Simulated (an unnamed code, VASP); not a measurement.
# One calculation of Al3GaN4, two programs

File INCAR:

```
SYSTEM = Al3GaN4
PREC     = Accurate       ! precision mode
ENCUT    = 520            ! plane-wave cutoff, eV
EDIFF    = 1E-6           ! SCF threshold, eV
ISMEAR   = 0              ! smearing method
SIGMA    = 0.01           ! smearing width, eV
LREAL    = .False.        ! projectors in reciprocal space
LASPH    = .True.         ! aspherical terms in the spheres
NELM     = 60             ! most SCF steps
ALGO     = Normal         ! electronic algorithm
ISIF     = 2              ! what is computed and relaxed
LWAVE    = .False.        ! write WAVECAR
LCHARG   = .False.        ! write CHGCAR
GGA      = PE             ! functional
NBANDS   = 31             ! bands
```

Contents of KPOINTS:

```
Automatic mesh
0
Gamma
  6 6 2
  0 0 0
```

The input POSCAR:

```
Al3GaN4
1.0
    3.1418282630      0.0000000000      0.0000000000
    0.0000000000      3.1418282630      0.0000000000
    0.0000000000      0.0000000000      8.8607632416
Al N Ga
3 4 1
Direct
    0.0000000000      0.0000000000      0.7541770748
    0.5000000000      0.5000000000      0.0000000000
    0.0000000000      0.0000000000      0.2458229252
    0.0000000000      0.5000000000      0.8769712396
    0.5000000000      0.0000000000      0.1230287604
    0.0000000000      0.5000000000      0.3671984909
    0.5000000000      0.0000000000      0.6328015091
    0.5000000000      0.5000000000      0.5000000000
```

Input for the unnamed code:

```yaml
crystal:
  lattice:
    - [3.141828263, 0.0, 0.0]
    - [0.0, 3.141828263, 0.0]
    - [0.0, 0.0, 8.8607632416]
  atoms:
    - { symbol: Al, position: [0.0, 0.0, 0.7541770748] }
    - { symbol: "N", position: [0.0, 0.5, 0.8769712396] }
    - { symbol: Al, position: [0.5, 0.5, 0.0] }
    - { symbol: "N", position: [0.5, 0.0, 0.1230287604] }
    - { symbol: Al, position: [0.0, 0.0, 0.2458229252] }
    - { symbol: "N", position: [0.0, 0.5, 0.3671984909] }
    - { symbol: Ga, position: [0.5, 0.5, 0.5] }
    - { symbol: "N", position: [0.5, 0.0, 0.6328015091] }
kpoints:
  mp_grid: { grid: [6, 6, 2] }
hamiltonian:
  xc: pbe
scf:
  occupations: { method: fixed }
  n_extra_bands: 6
output:
  forces: true
  stress: true
  eigenvalues: true
```

Alike in both runs: task single point; functional PBE; k mesh 6 × 6 × 2; no spin polarisation.

```csv
,VASP,unnamed code
version,VASP 6.6.1,unnamed code
potentials or method,"VASP PAW PBE potentials, release 64 (Al, N, Ga_d)","plane waves, PAW"
plane-wave cutoff (eV),520,420
occupations,"gaussian, width 0.01 eV",fixed
valence electrons in the cell,42,42
```

The unnamed code gave:

* gap on the k mesh at the Fermi level (eV): 3.21
* pressure (GPa): 0.0
* rms of the force components (eV/Å): 0.000

Question: Estimate VASP's values.

Answer: gap on the k mesh at the Fermi level (eV): 3.21; pressure (GPa): -0.2; rms of the force components (eV/Å): 0.007.

How long it took:

|  | unnamed code | VASP |
| --- | --- | --- |
| wall time | 1.7 s | not given |
| run on | 2 threads | 1 core |
| processor | Arm Neoverse V2 | Intel Xeon 6975P-C (Granite Rapids) |
| launch command | `dft run input.yaml --threads 2 --pin off --max-ram 3686MiB --backend cpu --events-out ev --progress --plain --runs-dir out` | `mpirun -np 1 vasp_std > vasp.out` |

Each run was timed once on a host shared with other jobs, which can slow it. A run may also have computed things that aren't shown. The unnamed code was a development build.
